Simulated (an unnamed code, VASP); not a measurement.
## Ta2N: VASP beside the unnamed code

```
Ta N
1.0
     5.37631    0.00000    0.00000
    -2.68816    4.65602    0.00000
     0.00000    0.00000    4.61933
Ta N
6 3
Direct
  0.71474 0.71474 0.75260
  0.00000 0.28526 0.75260
  0.28526 0.00000 0.75260
  0.28526 0.28526 0.24740
  0.00000 0.71474 0.24740
  0.71474 0.00000 0.24740
  0.66667 0.33333 0.50000
  0.33333 0.66667 0.50000
  0.00000 0.00000 0.00000
```

Alike in both runs: task single point; functional LDA; k mesh 9 × 9 × 8; occupations gaussian, width 0.15 eV; no spin polarisation.

```csv
,VASP,unnamed code
version,VASP 6.6.1,unnamed code
potentials or method,"VASP PAW LDA potentials, release 64 (Ta_sv_GW, N)","scalar-relativistic, plane waves, PAW"
plane-wave cutoff (eV),700,520
valence electrons in the cell,93,93
```

VASP gave:

* gap on the k mesh at the Fermi level (eV): none
* rms of the force components (eV/Å): 4.536

Q: What did the unnamed code give for the same quantities?

A: gap on the k mesh at the Fermi level (eV): none; rms of the force components (eV/Å): 4.476.

The unnamed code warns that its potentials were made for another functional, while VASP's fit it. LDA's correlation is that of Perdew and Zunger in VASP and of Perdew and Wang (1992) in the unnamed code. Atom by atom the forces differ by 0.059 eV/Å (rms over components). A gap of «none» marks a metal or a gap that the smearing closes.

Spin-orbit coupling is off throughout.

Cost of the runs:

- unnamed code: 9.6 s of wall time on 4 threads of an AMD EPYC 7R43 (Zen 3), started by `dft run input.yaml --threads 4 --pin off --max-ram 8192MiB --backend cpu --events-out ev --progress --plain --runs-dir out`.

Each time is that of a single run on a host shared with other jobs, which can slow it. A time includes anything else that the run computed. The unnamed code was a development build.
